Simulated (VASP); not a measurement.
# Sn (P6_3/mmc) in VASP: relaxation of cell and atoms with PBE

Aim: the relaxation of cell and atoms of Sn with PBE.

Everything below comes from runs of VASP 6.6.1. Logs are shortened: lines on timing, memory, paths and dates and some standing lists are left out, and cuts for length are marked.

## Step 1: The cell of the first run

The structure is hexagonal, space group P6_3/mmc (No. 194). The conventional cell has a = 3.369 Å, b = 3.369 Å, c = 5.503 Å, α = 90.00°, β = 90.00°, γ = 120.00°. Within 4.4 Å of Sn (site symmetry -6m2) lie 12 Sn at 3.37 Å.

This isn't the form of Sn at room conditions, which is tetragonal (white tin).

## Step 2: Relaxation of cell and atoms, PBE

The input, INCAR:

```
SYSTEM = Sn
  PREC = Accurate
  ENCUT = 500
  EDIFF = 1E-7
  ISMEAR = 0
  SIGMA = 0.05
  LREAL = .False.
  LASPH = .True.
  NELM = 120
  ALGO = Normal
  ISIF = 3
  LWAVE = .False.
  LCHARG = .False.
  GGA = PE
  IBRION = 2
  NSW = 80
  EDIFFG = -0.03
  GGA_COMPAT = .False.
  NELMIN = 4
```

The input, KPOINTS:

```
regular mesh
0
Gamma
  6 6 4
  0 0 0
```

The input, POSCAR:

```
Sn
1.0
    3.3693956289      0.0000000000      0.0000000000
   -1.6846978144      2.9179822100      0.0000000000
    0.0000000000      0.0000000000      5.5033461938
Sn
2
Direct
    0.3333333333      0.6666666667      0.7500000000
    0.6666666667      0.3333333333      0.2500000000
```

Potentials or basis: VASP PAW PBE potentials, release 64 (Sn_d).

Started as:

```bash
> cat potpaw_PBE.64/Sn_d/POTCAR > POTCAR
> mpirun -np 1 vasp_std > vasp.out
```

OUTCAR:

```text
SYSTEM = Sn
   PREC = Accurate
   ENCUT = 500
   EDIFF = 1E-7
   ISMEAR = 0
   LREAL = .False.
   LASPH = .True.
   NELM = 120
   ISIF = 3
   GGA = PE
   IBRION = 2
   NSW = 80
   EDIFFG = -0.03
   NELMIN = 4

 ion  position               nearest neighbor table
   1  0.333  0.667  0.750-   2 3.37   2 3.37   2 3.37   2 3.37   2 3.37   2 3.37
   2  0.667  0.333  0.250-   1 3.37   1 3.37   1 3.37   1 3.37   1 3.37   1 3.37

  LATTYP: Found a hexagonal cell.
 ALAT       =     3.3693956289
 C/A-ratio  =     1.6333333333

  Lattice vectors:

 A1 = (   3.3693956289,   0.0000000000,   0.0000000000)
 A2 = (  -1.6846978144,   2.9179822100,   0.0000000000)
 A3 = (   0.0000000000,   0.0000000000,   5.5033461938)

Analysis of symmetry for initial positions (statically):
=====================================================================
 Subroutine PRICEL returns:
 Original cell was already a primitive cell.

 Routine SETGRP: Setting up the symmetry group for a
 hexagonal supercell.

 Subroutine GETGRP returns: Found 24 space group operations
 (whereof 12 operations were pure point group operations)
 out of a pool of 24 trial point group operations.

The static configuration has the point symmetry D_3d.
 The point group associated with its full space group is D_6h.

Analysis of symmetry for dynamics (positions and initial velocities):
=====================================================================
 Subroutine PRICEL returns:
 Original cell was already a primitive cell.

 Routine SETGRP: Setting up the symmetry group for a
 hexagonal supercell.

 Subroutine GETGRP returns: Found 24 space group operations
 (whereof 12 operations were pure point group operations)
 out of a pool of 24 trial point group operations.

The dynamic configuration has the point symmetry D_3d.
 The point group associated with its full space group is D_6h.

 Subroutine INISYM returns: Found 24 space group operations
 (whereof 12 operations are pure point group operations),
 and found     1 'primitive' translations

----------------------------------------------------------------------------------------

                                     Primitive cell

  volume of cell :      54.1080

  direct lattice vectors                    reciprocal lattice vectors
     3.369395629  0.000000000  0.000000000     0.296789131  0.171351285  0.000000000
    -1.684697814  2.917982210  0.000000000     0.000000000  0.342702569  0.000000000
     0.000000000  0.000000000  5.503346194     0.000000000  0.000000000  0.181707631

  length of vectors
     3.369395629  3.369395629  5.503346194     0.342702569  0.342702569  0.181707631

  position of ions in fractional coordinates (direct lattice)
     0.333333333  0.666666667  0.750000000
     0.666666667  0.333333333  0.250000000

  ion indices of the primitive-cell ions
   primitive index   ion index
                 1           1
                 2           2

----------------------------------------------------------------------------------------

 KPOINTS: regular mesh

Automatic generation of k-mesh.
 Grid dimensions read from file:
 generate k-points for:    6    6    4

 Generating k-lattice:

  Cartesian coordinates                     Fractional coordinates (reciprocal lattice)
     0.049464855  0.028558547  0.000000000     0.166666667  0.000000000  0.000000000
     0.000000000  0.057117095  0.000000000     0.000000000  0.166666667  0.000000000
[... 51 lines left out ...]
   LASPH  =      T    aspherical Exc in radial PAW
   ENCUT  =  500.0 eV  36.75 Ry    6.06 a.u.   6.14  6.14 10.03*2*pi/ulx,y,z
   NELM   =    120;   NELMIN=  4; NELMDL= -5     # of ELM steps
   EDIFF  = 0.1E-06   stopping-criterion for ELM
   LREAL  =      F    real-space projection
   EDIFFG = -.3E-01   stopping-criterion for IOM
   NSW    =     80    number of steps for IOM
   IBRION =      2    ionic relax: 0-MD 1-quasi-New 2-CG
   NFREE  =      1    steps in history (QN), initial steepest desc. (CG)
   ISIF   =      3    stress and relaxation
   ISYM   =      2    0-nonsym 1-usesym 2-fastsym
   POTIM  = 0.5000    time-step for ionic-motion
   TEBEG  =    0.0;   TEEND  =   0.0 temperature during run
   PSTRESS=    0.0 pullay stress
   NELECT =      28.0000    total number of electrons
   NUPDOWN=      -1.0000    fix difference up-down
   EMIN   =  10.00;   EMAX   =-10.00  energy-range for DOS
   EFERMI =   0.00;   METHOD = LEGACY
   ISMEAR =     0;   SIGMA  =   0.05  broadening in eV -4-tet -1-fermi 0-gaus
   EFERMI_NEDOS =   21; number of points for ismear=-14 and -15
   IALGO  =     38    algorithm
   IMIX   =      4    mixing-type and parameters
     AMIX     =   0.40;   BMIX     =  1.00
     AMIX_MAG =   1.60;   BMIX_MAG =  1.00
  volume/ion in A,a.u.               =      27.05       182.57
  Fermi-wavevector in a.u.,A,eV,Ry     =   1.314338  2.483738 23.503846  1.727484
  Thomas-Fermi vector in A             =   2.444598
   LORBIT       =      0    0 simple, 1 ext, 2 COOP (PROOUT), +10 PAW based schemes
   GGA     = PE    functional components
   LHFCALC =     F    Hartree Fock is set to
   AEXX    =    0.0000 exact exchange contribution
   IVDW    =     0    specifies the selected vdW correction
   LEPSILON=     F    determine dielectric tensor
   LRPA    =     F    only Hartree local field effects (RPA)
 conjugate gradient relaxation of ions
 non-spin polarized calculation
 Gauss-broadening in eV      SIGMA  =   0.05
  energy-cutoff  :      500.00
  volume of cell :       54.11
 maximum number of plane-waves:      1398
 NGX is ok and might be reduce to    28

--------------------------------------- Ionic step        1  -------------------------------------------

 number of electron      27.9999991 magnetization

 Free energy of the ion-electron system (eV)
  ---------------------------------------------------
  ext. energy  EPLUGINS =         0.00000000
  ---------------------------------------------------
  free energy    TOTEN  =        -7.53544994 eV

  energy without entropy =       -7.53175920  energy(sigma->0) =       -7.53360457

------------------------ aborting loop because EDIFF is reached ----------------------------------------

  FORCE on cell =-STRESS in cart. coord.  units (eV):
  Direction    XX          YY          ZZ          XY          YZ          ZX
  --------------------------------------------------------------------------------------
  -------------------------------------------------------------------------------------
  Total        0.1649955      0.1649955      0.2936383      0.0000000      0.0000000     -0.0000000
  in kB        4.8856367      4.8856367      8.6948450      0.0000000      0.0000000     -0.0000000
  external PRESSURE =       6.1553728 kB  Pullay stress =       0.0000000 kB

 VOLUME and BASIS-vectors are now :
 -----------------------------------------------------------------------------
  energy-cutoff  :      500.00
  volume of cell :       54.11
      direct lattice vectors                 reciprocal lattice vectors
     3.369395629  0.000000000  0.000000000     0.296789131  0.171351285  0.000000000
    -1.684697814  2.917982210  0.000000000     0.000000000  0.342702569  0.000000000
     0.000000000  0.000000000  5.503346194     0.000000000  0.000000000  0.181707631

 POSITION                                       TOTAL-FORCE (eV/Angst)
 -----------------------------------------------------------------------------------
     -0.00000      1.94532      4.12751         0.000000      0.000000      0.000000
      1.68470      0.97266      1.37584        -0.000000      0.000000      0.000000
 -----------------------------------------------------------------------------------
    total drift:                                0.000000     -0.000000      0.000000

  FREE ENERGIE OF THE ION-ELECTRON SYSTEM (eV)
  ---------------------------------------------------
  free  energy   TOTEN  =        -7.5354499425 eV

  energy  without entropy=       -7.5317592001  energy(sigma->0) =       -7.53360457

--------------------------------------- Ionic step        2  -------------------------------------------

 number of electron      27.9999992 magnetization

 Free energy of the ion-electron system (eV)
  ---------------------------------------------------
  ext. energy  EPLUGINS =         0.00000000
  ---------------------------------------------------
  free energy    TOTEN  =        -7.53715422 eV

  energy without entropy =       -7.53356115  energy(sigma->0) =       -7.53535768

 E-fermi :   8.2102     XC(G=0): -10.3200

 val. band max:        7.7420358311   @ k =   0.3333   0.1667   0.2500
 cond. band min:       8.2248044981   @ k =   0.3333  -0.0000   0.2500
 fundamental gap:      0.4827686671
 Fermi energy:         8.2102150476

 k-point     1 :       0.0000    0.0000    0.0000
  band No.  band energies     occupation
      1     -13.5696      2.00000
      2     -13.5675      2.00000
      3     -13.5626      2.00000
      4     -13.5626      2.00000
      5     -13.5526      2.00000
      6     -13.5526      2.00000
[... 418 lines left out ...]
      5     -13.4950      2.00000
      6     -13.4950      2.00000
[... 10 lines left out ...]
     17      12.9891      0.00000
     18      12.9891      0.00000

------------------------ aborting loop because EDIFF is reached ----------------------------------------

  FORCE on cell =-STRESS in cart. coord.  units (eV):
  Direction    XX          YY          ZZ          XY          YZ          ZX
  --------------------------------------------------------------------------------------
  -------------------------------------------------------------------------------------
  Total       -0.0439119     -0.0439119      0.0523562     -0.0000000      0.0000000      0.0000000
  in kB       -1.2809024     -1.2809024      1.5272197     -0.0000000      0.0000000      0.0000000
  external PRESSURE =      -0.3448617 kB  Pullay stress =       0.0000000 kB

 VOLUME and BASIS-vectors are now :
 -----------------------------------------------------------------------------
  energy-cutoff  :      500.00
  volume of cell :       54.93
      direct lattice vectors                 reciprocal lattice vectors
     3.382805521  0.000000000 -0.000000000     0.295612619  0.170672025  0.000000000
    -1.691402760  2.929595517  0.000000000    -0.000000000  0.341344050 -0.000000000
    -0.000000000  0.000000000  5.542326099     0.000000000 -0.000000000  0.180429658

 POSITION                                       TOTAL-FORCE (eV/Angst)
 -----------------------------------------------------------------------------------
     -0.00000      1.95306      4.15674         0.000000     -0.000000      0.000000
      1.69140      0.97653      1.38558        -0.000000      0.000000     -0.000000
 -----------------------------------------------------------------------------------
    total drift:                                0.000000     -0.000000      0.000000

  FREE ENERGIE OF THE ION-ELECTRON SYSTEM (eV)
  ---------------------------------------------------
  free  energy   TOTEN  =        -7.5371542158 eV

  energy  without entropy=       -7.5335611526  energy(sigma->0) =       -7.53535768

 reached required accuracy - stopping structural energy minimisation
```

It took 42 s on 1 thread of Intel Xeon 8481C, shared host; peak memory 0.18 GiB.

Results:

| Item | Value |
| --- | --- |
| Free energy | -7.5372 eV |
| Relaxed volume | 27.46 Å³/atom |
| Relaxed cell | a = 3.383 Å, b = 3.383 Å, c = 5.542 Å, α = 90.00°, β = 90.00°, γ = 120.00° |
| Space group after relaxing (to 0.1 Å) | P6_3/mmc (No. 194) |
| Energy gained by relaxing | 0.9 meV/atom |
| Ionic steps | 2 |
| Pressure after relaxing | 0.0 GPa |
| Band gap on the k mesh | zero (bands 14 and 15 overlap by 7.66 eV) |

The path:
| step | energy change (eV) | largest force (eV/Å) | pressure (GPa) | volume (Å³) |
| --- | --- | --- | --- | --- |
| 1 | 0.0000 | 0.0000 | 0.62 | 54.11 |
| 2 | -0.0017 | 0.0000 | -0.03 | 54.93 |

Final structure:
```xyz
2
Lattice="3.3828 0.0000 0.0000 -1.6914 2.9296 0.0000 0.0000 0.0000 5.5423" Properties=species:S:1:pos:R:3 pbc="T T T"
Sn    0.0000    1.9531    4.1567
Sn    1.6914    0.9765    1.3856
```

Caveat: spin-orbit coupling is left out, which moves the levels of the heavy elements.

The gap in the log of VASP goes by the Fermi energy; the results here count the filled bands.